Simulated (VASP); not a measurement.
## CuSi16 (a cell with a defect): single point with PBE

System: CuSi16 (a cell with a defect).

```
Si Cu
1.0
     0.00000    5.43000    5.43000
     5.43000    0.00000    5.43000
     5.43000    5.43000    0.00000
Si Cu
16 1
Direct
  0.07749 0.99645 0.88635
  0.27691 0.17108 0.90005
  0.86953 0.88565 0.76846
  0.99081 0.18682 0.55624
  0.00913 0.49611 0.00032
  0.18334 0.62005 0.06975
  0.01498 0.53436 0.43688
  0.16363 0.53417 0.64471
  0.54136 0.90954 0.04628
  0.69926 0.11737 0.02348
  0.32947 0.05072 0.33163
  0.55926 0.29745 0.75389
  0.46382 0.35303 0.20823
  0.64973 0.52748 0.22704
  0.45200 0.64195 0.51740
  0.75507 0.78166 0.61488
  0.28119 0.21147 0.57651
```

* Program: VASP 6.6.1
* Task: single point
* Functional: PBE
* Potentials or basis: VASP PAW PBE potentials, release 64 (Si, Cu)
* Cutoff: 520 eV
* k mesh: 1 × 1 × 1
* Occupations: gaussian, width 0.02 eV
* Spin: no spin polarisation

```yaml
Largest_force: 0.258 eV/Å
```

Forces on the atoms (eV/Å):
```
Si   0.078  0.173 -0.138
Si  -0.076  0.062 -0.184
Si  -0.085  0.184  0.033
Si   0.159  0.004 -0.047
Si   0.077 -0.165  0.034
Si  -0.055 -0.093 -0.030
Si   0.128 -0.023 -0.222
Si   0.084 -0.048 -0.107
Si   0.049 -0.076  0.141
Si   0.066  0.128 -0.050
Si  -0.054  0.102 -0.029
Si  -0.062 -0.084  0.186
Si   0.000  0.072 -0.007
Si  -0.069 -0.090  0.171
Si  -0.219 -0.124  0.037
Si   0.033 -0.052 -0.009
Cu  -0.054  0.031  0.223
```

Levels at points of the mesh, in eV from the Fermi level:
```
           k point  band 34  band 35  band 36  band 37  band 38  band 39  band 40  band 41
(0.00, 0.00, 0.00)    -0.65    -0.39    -0.24    -0.11     0.68     0.92     1.21     1.30
```

Wall time 44 s on 1 thread of Intel Xeon 8481C, with other jobs on the host, peak memory 0.43 GiB.

Caveat: the k points lie up to 1.00 Å⁻¹ apart, too coarse for converged energies, forces and pressures; the cell carries a net charge on a neutralising background, which shifts energy and pressure; the cell is charged against a uniform background, so pressure and absolute levels hang on convention.
